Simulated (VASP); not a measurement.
# CSO in VASP: notebook

The runs below take CSO through single point, with PBE.

All numbers are computed with VASP 6.6.1; they aren't measurements. Logs are shortened: lines on timing, memory, paths and dates and some standing lists are left out, and cuts for length are marked.

### Step 1. The cell of the first run

The cell holds a disordered packing, 18 atoms: a = 7.926 Å, b = 7.926 Å, c = 7.926 Å, α = 90.00°, β = 90.00°, γ = 90.00°.

### Step 2. Single point, PBE

INCAR

```
SYSTEM = CSO
PREC     = Accurate       ! precision mode
ENCUT    = 1000           ! plane-wave cutoff, eV
EDIFF    = 1E-6           ! SCF threshold, eV
ISMEAR   = -1             ! smearing method
SIGMA    = 0.02           ! smearing width, eV
LREAL    = Auto         
LASPH    = .TRUE.         ! aspherical terms in the spheres
NELM     = 120            ! most SCF steps
ALGO     = Normal         ! electronic algorithm
ISIF     = 2              ! what is computed and relaxed
LWAVE    = .FALSE.        ! write WAVECAR
LCHARG   = .TRUE.         ! write CHGCAR
GGA      = PE             ! functional
LELF     = .TRUE.         ! ELF
LVHAR    = .TRUE.       
NBANDS   = 63             ! bands
GGA_COMPAT= .FALSE.
```

KPOINTS

```
regular mesh
0
G
  1 1 1
  0 0 0
```

POSCAR

```
CSO
1.0
    7.9264080000      0.0000000000      0.0000000000
    0.0000000000      7.9264080000      0.0000000000
    0.0000000000      0.0000000000      7.9264080000
O C S
6 6 6
Direct
    0.1151719669      0.4599687526      0.5131580408
    0.6081317035      0.6927602011      0.1838537708
    0.5504510997      0.3224032878      0.6657113790
    0.8518865039      0.8492119003      0.0428188910
    0.2992906749      0.9483488612      0.5430833235
    0.8358767300      0.9637530644      0.6913850511
    0.0462883061      0.4016068817      0.6307649064
    0.4648763980      0.6768513556      0.1988921085
    0.4488918562      0.2772251946      0.7673084706
    0.8204346786      0.9868404453      0.1018367967
    0.2404872421      0.8903276238      0.6617120895
    0.7122898544      0.8992597908      0.7345950398
   -0.0622476158      0.3800208114      0.7949754794
    0.2736674670      0.6392933596      0.2252596636
    0.3484932898      0.1919028140      0.9160769923
    0.7856395987      1.1649034468      0.1782143942
    0.1559092088      0.7508823669      0.7943951409
    0.5552199685      0.7861947051      0.7957450588
```

Potentials or basis: VASP PAW PBE potentials, release 64 (O_h, C_h, S).

The run is started by

```console
$ cat potpaw_PBE.64/O_h/POTCAR potpaw_PBE.64/C_h/POTCAR potpaw_PBE.64/S/POTCAR > POTCAR
$ mpirun -np 1 vasp_gam > vasp.out
```

OUTCAR:

```text
SYSTEM = CSO
   PREC = Accurate
   ENCUT = 1000
   EDIFF = 1E-6
   ISMEAR = -1
   LREAL = Auto
   LASPH = .TRUE.
   NELM = 120
   ISIF = 2
   GGA = PE

 ion  position               nearest neighbor table
   1  0.115  0.460  0.513-   7 1.18
   2  0.608  0.693  0.184-   8 1.15
   3  0.550  0.322  0.666-   9 1.19
   4  0.852  0.849  0.043-  10 1.21
   5  0.299  0.948  0.543-  11 1.15
   6  0.836  0.964  0.691-  12 1.16
   7  0.046  0.402  0.631-   1 1.18  13 1.57
   8  0.465  0.677  0.199-   2 1.15  14 1.56
   9  0.449  0.277  0.767-   3 1.19  15 1.58
  10  0.820  0.987  0.102-   4 1.21  16 1.56
  11  0.240  0.890  0.662-   5 1.15  17 1.67
  12  0.712  0.899  0.735-   6 1.16  18 1.61
  13  0.938  0.380  0.795-   7 1.57
  14  0.274  0.639  0.225-   8 1.56
  15  0.348  0.192  0.916-   9 1.58
  16  0.786  0.165  0.178-  10 1.56
  17  0.156  0.751  0.794-  11 1.67
  18  0.555  0.786  0.796-  12 1.61

  LATTYP: Found a simple cubic cell.
 ALAT       =     7.9264080000

  Lattice vectors:

 A1 = (   7.9264080000,   0.0000000000,   0.0000000000)
 A2 = (   0.0000000000,   7.9264080000,   0.0000000000)
 A3 = (   0.0000000000,   0.0000000000,   7.9264080000)

Analysis of symmetry for initial positions (statically):
=====================================================================
 Subroutine PRICEL returns:
 Original cell was already a primitive cell.

 Routine SETGRP: Setting up the symmetry group for a
 simple cubic supercell.

 Subroutine GETGRP returns: Found  1 space group operations
 (whereof  1 operations were pure point group operations)
 out of a pool of 48 trial point group operations.

The static configuration has the point symmetry C_1 .

Analysis of symmetry for dynamics (positions and initial velocities):
=====================================================================
 Subroutine PRICEL returns:
 Original cell was already a primitive cell.

 Routine SETGRP: Setting up the symmetry group for a
 simple cubic supercell.

 Subroutine GETGRP returns: Found  1 space group operations
 (whereof  1 operations were pure point group operations)
 out of a pool of 48 trial point group operations.

The dynamic configuration has the point symmetry C_1 .

 Subroutine INISYM returns: Found  1 space group operations
 (whereof  1 operations are pure point group operations),
 and found     1 'primitive' translations

----------------------------------------------------------------------------------------

                                     Primitive cell

  volume of cell :     497.9999

  direct lattice vectors                    reciprocal lattice vectors
     7.926408000  0.000000000  0.000000000     0.126160551  0.000000000  0.000000000
     0.000000000  7.926408000  0.000000000     0.000000000  0.126160551  0.000000000
     0.000000000  0.000000000  7.926408000     0.000000000  0.000000000  0.126160551

  length of vectors
     7.926408000  7.926408000  7.926408000     0.126160551  0.126160551  0.126160551

  position of ions in fractional coordinates (direct lattice)
     0.115171967  0.459968753  0.513158041
     0.608131703  0.692760201  0.183853771
     0.550451100  0.322403288  0.665711379
     0.851886504  0.849211900  0.042818891
     0.299290675  0.948348861  0.543083323
     0.835876730  0.963753064  0.691385051
[... 10 lines left out ...]
     0.155909209  0.750882367  0.794395141
     0.555219968  0.786194705  0.795745059

  ion indices of the primitive-cell ions
   primitive index   ion index
                 1           1
                 2           2
                 3           3
                 4           4
                 5           5
                 6           6
[... 10 lines left out ...]
                17          17
                18          18

----------------------------------------------------------------------------------------

 KPOINTS: regular mesh

Automatic generation of k-mesh.
 Grid dimensions read from file:
 generate k-points for:    1    1    1

 Generating k-lattice:

  Cartesian coordinates                     Fractional coordinates (reciprocal lattice)
     0.126160551  0.000000000  0.000000000     1.000000000  0.000000000  0.000000000
     0.000000000  0.126160551  0.000000000     0.000000000  1.000000000  0.000000000
     0.000000000  0.000000000  0.126160551     0.000000000  0.000000000  1.000000000

  Length of vectors
     0.126160551  0.126160551  0.126160551

  Shift w.r.t. Gamma in fractional coordinates (k-lattice)
     0.000000000  0.000000000  0.000000000

 Subroutine IBZKPT returns following result:
 ===========================================

 Found      1 irreducible k-points:

 Following reciprocal coordinates:
            Coordinates               Weight
  0.000000  0.000000  0.000000      1.000000
   k-points           NKPTS =      1   k-points in BZ     NKDIM =      1   number of bands    NBANDS=     63
   number of dos      NEDOS =    301   number of ions     NIONS =     18
   total plane-waves  NPLWV = 592704
   dimension x,y,z NGX =    84 NGY =   84 NGZ =   84
   dimension x,y,z NGXF=   168 NGYF=  168 NGZF=  168
   ions per type =               6   6   6
   NGX,Y,Z   is equivalent  to a cutoff of  17.62, 17.62, 17.62 a.u.
   NGXF,Y,Z  is equivalent  to a cutoff of  35.24, 35.24, 35.24 a.u.
 SYSTEM =  CSO
   PREC   = accura    normal or accurate (medium, high low for compatibility)
   ISTART =      0    job   : 0-new  1-cont  2-samecut
   ICHARG =      2    charge: 1-file 2-atom 10-const
   ISPIN  =      1    spin polarized calculation?
   LNONCOLLINEAR =      F non collinear calculations
   LSORBIT =      F    spin-orbit coupling
   LASPH  =      T    aspherical Exc in radial PAW
   ENCUT  = 1000.0 eV  73.50 Ry    8.57 a.u.  20.44 20.44 20.44*2*pi/ulx,y,z
   NELM   =    120;   NELMIN=  2; NELMDL= -5     # of ELM steps
   EDIFF  = 0.1E-05   stopping-criterion for ELM
   LREAL  =      T    real-space projection
   EDIFFG = 0.1E-04   stopping-criterion for IOM
   NSW    =      0    number of steps for IOM
[... 5 lines left out ...]
   TEBEG  =    0.0;   TEEND  =   0.0 temperature during run
   PSTRESS=    0.0 pullay stress
   NELECT =      96.0000    total number of electrons
   NUPDOWN=      -1.0000    fix difference up-down
   EMIN   =  10.00;   EMAX   =-10.00  energy-range for DOS
   EFERMI =   0.00;   METHOD = LEGACY
   ISMEAR =    -1;   SIGMA  =   0.02  broadening in eV -4-tet -1-fermi 0-gaus
   EFERMI_NEDOS =   21; number of points for ismear=-14 and -15
   IALGO  =     38    algorithm
   IMIX   =      4    mixing-type and parameters
     AMIX     =   0.40;   BMIX     =  1.00
     AMIX_MAG =   1.60;   BMIX_MAG =  1.00
  volume/ion in A,a.u.               =      27.67       186.70
  Fermi-wavevector in a.u.,A,eV,Ry     =   0.945705  1.787122 12.168467  0.894357
  Thomas-Fermi vector in A             =   2.073632
   LORBIT       =      0    0 simple, 1 ext, 2 COOP (PROOUT), +10 PAW based schemes
   GGA     = PE    functional components
   LHFCALC =     F    Hartree Fock is set to
   AEXX    =    0.0000 exact exchange contribution
   IVDW    =     0    specifies the selected vdW correction
   LEPSILON=     F    determine dielectric tensor
   LRPA    =     F    only Hartree local field effects (RPA)
 non-spin polarized calculation
  energy-cutoff  :     1000.00
  volume of cell :      498.00
 maximum number of plane-waves:     17865
 NGX is ok and might be reduce to    84
   NGX = 41   NGY = 41   NGZ = 41

 number of electron      95.9999999 magnetization

 Free energy of the ion-electron system (eV)
  ---------------------------------------------------
  ext. energy  EPLUGINS =         0.00000000
  ---------------------------------------------------
  free energy    TOTEN  =      -118.20746430 eV

  energy without entropy =     -118.20746430  energy(sigma->0) =     -118.20746430

 E-fermi :  -1.7619     XC(G=0):  -6.2953

 val. band max:       -2.3250884733   @ k =   0.0000   0.0000   0.0000
 cond. band min:       1.5219109915   @ k =   0.0000   0.0000   0.0000
 fundamental gap:      3.8469994648
 Fermi energy:        -1.7619000275

 k-point     1 :       0.0000    0.0000    0.0000
  band No.  band energies     occupation
      1     -24.5722      2.00000
      2     -24.2564      2.00000
      3     -24.2442      2.00000
      4     -24.0295      2.00000
      5     -23.7645      2.00000
      6     -23.3548      2.00000
[... 52 lines left out ...]
     59       2.7106      0.00000
     60       2.9353      0.00000
 [bands above 60 left out]

------------------------ aborting loop because EDIFF is reached ----------------------------------------

  FORCE on cell =-STRESS in cart. coord.  units (eV):
  Direction    XX          YY          ZZ          XY          YZ          ZX
  --------------------------------------------------------------------------------------
  -------------------------------------------------------------------------------------
  Total        5.1516953     -5.0676206      0.4210343     -0.8928840      0.4492563      3.4405806
  in kB       16.5741583    -16.3036712      1.3545616     -2.8726078      1.4453581     11.0691187
  external PRESSURE =       0.5416829 kB  Pullay stress =       0.0000000 kB

 VOLUME and BASIS-vectors are now :
 -----------------------------------------------------------------------------
  energy-cutoff  :     1000.00
  volume of cell :      498.00
      direct lattice vectors                 reciprocal lattice vectors
     7.926408000  0.000000000  0.000000000     0.126160551  0.000000000  0.000000000
     0.000000000  7.926408000  0.000000000     0.000000000  0.126160551  0.000000000
     0.000000000  0.000000000  7.926408000     0.000000000  0.000000000  0.126160551

 POSITION                                       TOTAL-FORCE (eV/Angst)
 -----------------------------------------------------------------------------------
      0.91290      3.64590      4.06750         0.089165     -1.222462      0.141697
      4.82030      5.49110      1.45730         1.856624      0.244827      0.012159
      4.36310      2.55550      5.27670        -1.908218     -0.184137      1.092089
      6.75240      6.73120      0.33940        -0.442095      3.690481      1.629392
      2.37230      7.51700      4.30470         0.621968      1.744130     -1.336223
      6.62550      7.63910      5.48020         0.509763      0.863005     -0.514328
[... 10 lines left out ...]
      1.23580      5.95180      6.29670         1.099182      2.849846     -1.689851
      4.40090      6.23170      6.30740         1.871872      1.204557     -0.726922
 -----------------------------------------------------------------------------------
    total drift:                                0.024903     -0.022534     -0.001999

  FREE ENERGIE OF THE ION-ELECTRON SYSTEM (eV)
  ---------------------------------------------------
  free  energy   TOTEN  =      -118.2074643016 eV

  energy  without entropy=     -118.2074643016  energy(sigma->0) =     -118.20746430
```

It took 3 min on 1 thread of Intel Xeon Platinum 8375C at 2.90GHz (Ice Lake), shared host; peak memory 1 GiB.

What came out:

* Free energy: -118.2075 eV
* Pressure: 0.1 GPa
* Largest force: 5.533 eV/Å

Forces on the atoms (eV/Å):
```
O    0.089 -1.222  0.142
O    1.857  0.245  0.012
O   -1.908 -0.184  1.092
O   -0.442  3.690  1.629
O    0.622  1.744 -1.336
O    0.510  0.863 -0.514
C   -0.653  1.595  0.173
C   -2.068 -0.725  0.432
C    1.946 -0.345 -0.431
C    1.066 -3.199 -1.240
C   -2.221 -4.267  2.734
C   -2.011 -2.298  0.760
S    0.300 -0.634 -0.296
S    0.001  0.204 -0.146
S    0.007  0.694 -0.599
S   -0.066 -0.215  0.003
S    1.099  2.850 -1.690
S    1.872  1.205 -0.727
```

Stress tensor (GPa, compression positive):
```
 1.66 -0.29  1.11
-0.29 -1.63  0.14
 1.11  0.14  0.14
```

Levels at points of the mesh, in eV from the Fermi level:
```
           k point  band 46  band 47  band 48  band 49  band 50  band 51
(0.00, 0.00, 0.00)    -0.83    -0.69    -0.56     3.28     3.43     3.60
```

Caveat: the k points lie up to 0.79 Å⁻¹ apart.

### Step 3. Single point, PBE

INCAR

```
PREC     = Accurate       # precision mode
ENCUT    = 1000           # plane-wave cutoff, eV
EDIFF    = 1E-6           # SCF threshold, eV
ISMEAR   = -1             # smearing method
SIGMA    = 0.02           # smearing width, eV
LREAL    = Auto         
LASPH    = T              # aspherical terms in the spheres
NELM     = 120            # most SCF steps
ALGO     = Normal         # electronic algorithm
ISIF     = 2              # what is computed and relaxed
LWAVE    = F              # write WAVECAR
LCHARG   = F              # write CHGCAR
GGA      = PE             # functional
NBANDS   = 63             # bands
GGA_COMPAT= F
```

KPOINTS

```
regular mesh
0
Gamma
  1 1 1
```

POSCAR

```
CSO
1.0
    7.9264080000      0.0000000000      0.0000000000
    0.0000000000      7.9264080000      0.0000000000
    0.0000000000      0.0000000000      7.9264080000
O C S
6 6 6
Direct
    0.2288300072      0.3969767895      0.5575413226
    0.6953464924      0.6488437133      0.2778181492
    0.5915794393      0.2648740766      0.6728142180
    0.9053533454      0.8240050222      0.1066561297
    0.2085938549      0.9991032508      0.4724712631
    0.8286603465      0.9213883514      0.5831266824
    0.1029091614      0.3977463688      0.6401007871
    0.5609098093      0.6112983334      0.2484353568
    0.4749566260      0.2736170028      0.7697181371
    0.8689938747      0.9627185479      0.1598706501
    0.2043927085      0.9091129298      0.5946451406
    0.7159611264      0.8699653109      0.6628853826
   -0.0666127709      0.4054547785      0.7476021926
    0.3612481215      0.6010919448      0.2655553436
    0.3471433719      0.2558283651      0.9189029886
    0.8259226626      1.1620522184      0.1893543709
    0.1860489644      0.8078186235      0.7646086348
    0.5799222044      0.7760513968      0.7837219583
```

Potentials or basis: VASP PAW PBE potentials, release 64 (O_h, C_h, S).

The run is started by

```console
$ cat potpaw_PBE.64/O_h/POTCAR potpaw_PBE.64/C_h/POTCAR potpaw_PBE.64/S/POTCAR > POTCAR
$ mpirun -np 1 vasp_gam > vasp.out
```

It took 2.8 min on 1 thread of Intel Xeon Platinum 8259CL at 2.50GHz (Skylake/Cascade Lake), shared host; peak memory 1 GiB.

It converged, with:

```yaml
Free_energy: -118.4446 eV
Pressure: -1.6 GPa
Largest_force: 5.318 eV/Å
```

Forces in eV/Å, atoms in the order of the input:
```
O   -2.025 -0.109  1.126
O    4.231  0.127  0.145
O   -2.568  0.615  1.285
O   -0.705  3.559  1.703
O    0.173 -1.960  2.209
O   -0.401  0.259 -0.057
C    0.322  0.289 -0.423
C   -5.239  0.127  0.910
C    2.564 -1.051 -0.844
C    0.539 -0.381 -1.952
C   -0.449  1.666 -1.301
C   -0.994 -1.716  1.692
S    1.480 -0.186 -0.845
S    0.772 -0.449 -0.955
S    0.087  0.306 -0.164
S    0.516 -2.852  0.002
S   -0.100  0.372 -0.970
S    1.796  1.384 -1.559
```

Stress tensor (GPa, compression positive):
```
 0.08  0.88  2.47
 0.88 -2.78  0.19
 2.47  0.19 -2.23
```

Levels at points of the mesh, in eV from the Fermi level:
| k point | band 45 | band 46 | band 47 | band 48 | band 49 | band 50 | band 51 | band 52 |
| --- | --- | --- | --- | --- | --- | --- | --- | --- |
| (0.00, 0.00, 0.00) | -0.85 | -0.78 | -0.66 | -0.52 | 3.37 | 3.67 | 3.76 | 3.91 |

Caveat: the k points lie up to 0.79 Å⁻¹ apart.
